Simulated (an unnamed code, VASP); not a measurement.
**Two plane-wave programs on SbPd**

```
CELL_PARAMETERS angstrom
0.00000 2.97784 2.97784
2.97784 0.00000 2.97784
2.97784 2.97784 0.00000
ATOMIC_POSITIONS crystal
Pd 0.00000 0.00000 0.00000
Sb 0.25000 0.25000 0.25000
```

Alike in both runs: task single point; functional r2SCAN; k mesh 10 × 10 × 10; occupations gaussian, width 0.05 eV; no spin polarisation.

|  | VASP | unnamed code |
| --- | --- | --- |
| version | VASP 6.6.1 | unnamed code |
| potentials or method | VASP PAW PBE potentials, release 64 (Pd, Sb) | scalar-relativistic, plane waves, PAW |
| plane-wave cutoff (eV) | 550 | 500 |
| valence electrons in the cell | 15 | 33 |

The unnamed code gave:

* gap on the k mesh at the Fermi level (eV): none
* pressure (GPa): 0.0

Task: Which values does VASP return?

Result: gap on the k mesh at the Fermi level (eV): none; pressure (GPa): -0.1.

VASP's potentials were made for PBE, not for r2SCAN. A gap of «none» marks a metal or a gap that the smearing closes. With one functional, cell and mesh, what is left measures potentials, basis and numerics. VASP's potentials hold 15 valence electrons a cell and the unnamed code's 33, so a difference there can come from the potentials and not from the codes.

Neither program's run includes spin-orbit coupling.

Cost of the runs:

- unnamed code: 33 s of wall time on 2 threads of an Arm Neoverse V2, started by `dft run input.yaml --threads 2 --pin off --max-ram 2662MiB --backend cpu --events-out ev --progress --plain --runs-dir out`.

Each run was timed once on a host shared with other jobs, which can slow it. A run may also have computed things that aren't shown. The unnamed code was a development build. These times show the scale of the cost.
